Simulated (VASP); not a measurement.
Write the native input for VASP 6.6.1 that does the following.

| Item | Value |
| --- | --- |
| Task | single point |
| Functional | PBE |
| Potentials or basis | VASP PAW PBE potentials, release 64 (Co, Fe) |
| Cutoff | 400 eV |
| k mesh | 1 × 1 × 1, shifted |
| Occupations | fermi-dirac, width 0.0888 eV |
| Spin | no spin polarisation |
| Dipole correction | no |
| Further INCAR settings | LREAL = Auto; ALGO = Normal; EDIFF = 1e-06; NBANDS = 122; ISYM = -1 |

The structure of FeCo2 lies in POSCAR:

```
FeCo2
1.0
    6.6850240000      0.0065990000     -0.1964700000
    0.0065990000      6.2934100000      0.0200570000
   -0.1964700000      0.0200570000      6.4451540000
Co Fe
16 8
Direct
    0.5077265589      0.4802283696      0.1550326178
    0.5881844471      0.3349870657      0.5210959680
    0.8648557555      0.2781584026      0.3296078243
    0.8368549880      0.8937846969      0.4545567507
    0.2738120444      0.8521104275      0.2749079500
    0.4888437238      0.7291132651      0.8796632791
    0.6082945139      0.1804632552      1.0053153224
    0.8293494290      0.1313498141      0.6964097055
    0.5403827273      0.6959137757      0.4932093247
    0.9504429479      0.9940293297      0.1189062790
    0.2708590919      0.0724333687      0.9557617847
    0.1665840489      0.6534064280      0.9910835948
    0.7244963966      0.4930571734      0.8320836956
    0.4776103422      0.0134516478      0.6667754260
    0.8534522228      0.6017878686      0.1912189684
    0.1658261333      0.8106166362      0.6723771569
    0.5689297749      0.8783300574      0.1632580024
    0.2803998699      0.4636656620      0.6860212216
    0.9453278504      0.5276536367      0.5767616125
    0.0311260954      0.3175867948      0.9920570565
    0.1467252849      0.1545342070      0.6096443350
    0.2003266933      0.5133890649      0.3256304102
    0.8773187180      0.8162452537      0.8478601718
    0.3450889633      0.1705235954      0.3286063354
```

The input as run:

INCAR

```
SYSTEM = FeCo2
PREC = Accurate
ENCUT = 400
EDIFF = 1E-6
ISMEAR = -1
SIGMA = 0.0888
LREAL = Auto
LASPH = .TRUE.
NELM = 120
ALGO = Normal
ISIF = 2
LWAVE = .FALSE.
LCHARG = .FALSE.
GGA = PE
ISYM = -1
NBANDS = 122
GGA_COMPAT = .FALSE.
```

KPOINTS

```
explicit points
1
Reciprocal
  0.25000000   0.25000000   0.25000000 1
```

Potentials or basis: VASP PAW PBE potentials, release 64 (Co, Fe).

Launch:

```bash
$ cat potpaw_PBE.64/Co/POTCAR potpaw_PBE.64/Fe/POTCAR > POTCAR
$ mpirun -np 1 vasp_std > vasp.out
```

It gave:

| Item | Value |
| --- | --- |
| Pressure | -3.8 GPa |
| Largest force | 2.531 eV/Å |

Caveat: the atoms stand as in a frame of molecular dynamics; the run has no spin polarisation.

It took 2.4 min on 1 thread of Intel(R) Xeon(R) 6975P-C (Granite Rapids), with other jobs on the host, peak memory 0.28 GiB.
